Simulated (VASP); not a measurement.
Wanted: the native input for a VASP 6.6.1 run.

```
Task                   : relaxation of cell and atoms
Functional             : PBEsol
Potentials or basis    : VASP PAW PBE potentials, release 64 (Be)
Cutoff                 : 600 eV
k mesh                 : 24 × 24 × 12
Occupations            : fermi-dirac, width 0.1 eV
Spin                   : no spin polarisation
Target pressure        : 21.2 GPa
Dipole correction      : no
Further INCAR settings : ALGO = Normal; EDIFF = 1e-06; IBRION = 2; EDIFFG = -0.002; NSW = 80; ISIF = 3
```

The structure of Be lies in POSCAR:

```
Be
1.0
    2.1519217805      0.0000000000      0.0000000000
   -1.0759608903      1.8636189289      0.0000000000
    0.0000000000      0.0000000000      3.4084818800
Be
2
Direct
    0.3333333333      0.6666666667      0.2500000000
    0.6666666667      0.3333333333      0.7500000000
```

These files were run (other wordings do the same):

INCAR

```
PREC = Accurate
ENCUT = 600
EDIFF = 1E-6
ISMEAR = -1
SIGMA = 0.1
LREAL = F
LASPH = T
NELM = 100
ALGO = Normal
ISIF = 3
LWAVE = F
LCHARG = F
GGA = PS
IBRION = 2
NSW = 80
EDIFFG = -0.002
PSTRESS = 212.0
```

KPOINTS

```
Automatic mesh
0
Gamma
  24 24 12
```

Potentials or basis: VASP PAW PBE potentials, release 64 (Be).

Run with:

```bash
$ cat potpaw_PBE.64/Be/POTCAR > POTCAR
$ mpirun -np 1 vasp_std > vasp.out
```

It gave:

```yaml
Relaxed_volume: 6.86 Å³/atom
Relaxed_cell: a = 2.154 Å, b = 2.154 Å, c = 3.413 Å, α = 90.00°, β = 90.00°, γ = 120.00°
Space_group_after_relaxing_to_0.1_Å: P6_3/mmc (No. 194)
Energy_change_on_relaxing_the_run_minimises_the_enthalpy: -2.9 meV/atom
Ionic_steps: 3
Pressure_after_relaxing: 21.2 GPa
Band_gap_on_the_k_mesh: zero (bands 2 and 3 overlap by 2.22 eV)
```

Caveat: the cell is relaxed towards a set pressure, so the run minimises the enthalpy, not the energy; the PAW data sets were made with another functional, which shifts forces and pressure a little.

Wall time 24 s on 1 thread of Intel Xeon 8481C, with other jobs on the host, peak memory 0.15 GiB.
